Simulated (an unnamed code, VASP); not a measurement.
Two plane-wave programs on Al3Si2B

```xyz
6
Lattice="5.4111 0.0000 0.0000 -2.7055 4.6861 0.0000 0.0000 0.0000 4.1175" Properties=species:S:1:pos:R:3 pbc="T T T"
Al    2.7055    0.0000    0.0000
Al   -1.3528    2.3431    0.0000
Al    1.3528    2.3431    0.0000
Si    0.0000    3.1241    2.0583
Si    2.7055    1.5620    2.0592
B     0.0000    0.0000    2.0587
```

Alike in both runs: functional PBE; k mesh 6 × 6 × 4; occupations gaussian, width 0.1 eV; no spin polarisation.

The unnamed code relaxed the structure, and its values are those at the end. VASP's run is a single point on that final structure, the one shown.

|  | VASP | unnamed code |
| --- | --- | --- |
| version | VASP 6.6.1 | unnamed code |
| potentials or method | VASP PAW PBE potentials, release 64 (Al, Si, B) | scalar-relativistic, plane waves, PAW |
| plane-wave cutoff (eV) | 520 | 420 |
| valence electrons in the cell | 20 | 20 |

|  | VASP | unnamed code | unnamed code less VASP |
| --- | --- | --- | --- |
| gap on the k mesh at the Fermi level (eV) | none | none | - |
| pressure (GPa) | 0.0 | 0.1 | +0.04 |

A gap of «none» marks a metal or a gap that the smearing closes.

The k mesh is coarse, so the values compare programs but aren't converged.

Cost of the runs:

|  | unnamed code | VASP |
| --- | --- | --- |
| wall time | 14 s | not given |
| run on | 1 thread | 1 core |
| processor | Arm Neoverse V2 | Intel Xeon 8259CL |
| launch command | `dft run input.yaml --threads 1 --pin off --max-ram 2560MiB --backend cpu --events-out ev --progress --plain --runs-dir out` | `mpirun -np 1 vasp_std > vasp.out` |

Each run was timed once on a host shared with other jobs, which can slow it. The unnamed code's time covers its whole relaxation, of 6 steps. The unnamed code was a development build. These times show the scale of the cost.
